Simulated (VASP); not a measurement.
CoSn:

```
CELL_PARAMETERS angstrom
0.00000 2.60110 2.60110
2.60110 0.00000 2.60110
2.60110 2.60110 0.00000
ATOMIC_POSITIONS crystal
Co 0.00000 0.00000 0.00000
Sn 0.75000 0.75000 0.75000
```

- Program: VASP 6.6.1
- Task: relaxation of cell and atoms
- Functional: PBE
- Potentials or basis: VASP PAW PBE potentials, release 64 (Co, Sn_d)
- Cutoff: 600 eV
- k mesh: 6 × 6 × 6
- Occupations: gaussian, width 0.1 eV
- Spin: no spin polarisation

At the start: pressure 38.7 GPa; volume 17.60 Å³/atom.

How do energy, volume and symmetry change on relaxing?

Over 4 steps the energy falls by 543.8 meV/atom and the volume is 23.51 Å³/atom (+33.6 %); space group F-43m (No. 216, to 0.1 Å) before and after.

Step by step:
| step | energy change (eV) | largest force (eV/Å) | pressure (GPa) | volume (Å³) |
| --- | --- | --- | --- | --- |
| 1 | 0.0000 | 0.0000 | 38.65 | 35.20 |
| 2 | -0.5019 | 0.0000 | -10.00 | 61.56 |
| 3 | -1.0871 | 0.0000 | -0.61 | 47.29 |
| 4 | -1.0876 | 0.0000 | -0.05 | 47.01 |

Final structure:
```
CELL_PARAMETERS angstrom
0.00000 2.86462 2.86462
2.86462 0.00000 2.86462
2.86462 2.86462 0.00000
ATOMIC_POSITIONS crystal
Co 0.00000 0.00000 0.00000
Sn 0.75000 0.75000 0.75000
```

Caveat: the volume moved by over 15 % at a fixed basis, so the end points are rough; the run has no spin polarisation.

Timing: the PBE cell relaxation behind this (2 atoms in its input) needed 26 s on one MPI rank of Intel Xeon 6975P-C (Granite Rapids). Command: `mpirun -np 1 vasp_std > vasp.out`. The host was shared with other jobs, which can slow a run.
